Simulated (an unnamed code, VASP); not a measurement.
## One calculation of Mg, two programs

```xyz
4
Lattice="5.7391 -1.6225 0.0000 5.7391 1.6225 0.0000 0.0000 0.0000 5.2630" Properties=species:S:1:pos:R:3 pbc="T T T"
Mg    7.2801    0.8112    3.9473
Mg    4.1981    0.8112    3.9473
Mg    7.2801   -0.8112    1.3158
Mg    4.1981   -0.8112    1.3158
```

Alike in both runs: task relaxation of cell and atoms; functional PBE; k mesh 12 × 12 × 8; occupations gaussian, width 0.1 eV; no spin polarisation.

```csv
,VASP,unnamed code
version,VASP 6.6.1,unnamed code
potentials or method,"VASP PAW PBE potentials, release 64 (Mg), cutoff 600 eV","scalar-relativistic, plane waves, PAW"
valence electrons in the cell,8,40
```

VASP gave:

| Property | Result |
| --- | --- |
| gap on the k mesh at the Fermi level, each at its own relaxed structure (eV) | none |
| relaxed volume (Å³/atom) | 24.34 |
| relaxed length of the cell vector where the two differ most in proportion (Å) | 5.966 |

Which values does the unnamed code return?

gap on the k mesh at the Fermi level, each at its own relaxed structure (eV): none; relaxed volume (Å³/atom): 24.45; relaxed length of the cell vector where the two differ most in proportion (Å): 5.983.

A gap of «none» marks a metal or a gap that the smearing closes. VASP's potentials hold 8 valence electrons a cell and the unnamed code's 40, so a difference there can come from the potentials and not from the codes.

Cost of the runs:

|  | VASP | unnamed code |
| --- | --- | --- |
| wall time | not given | 26 s |
| run on | 1 core | 2 threads |
| processor | Intel Xeon 6975P-C (Granite Rapids) | Intel Xeon 6975P-C (Granite Rapids) |
| launch command | `mpirun -np 1 vasp_std > vasp.out` | `dft run input.yaml --threads 2 --pin off --max-ram 5120MiB --backend cpu --events-out ev --progress --plain --runs-dir out` |

Each time is that of a single run on a host shared with other jobs, which can slow it. The unnamed code's time covers its whole relaxation, of 4 steps. The unnamed code was a development build. These times show the scale of the cost.
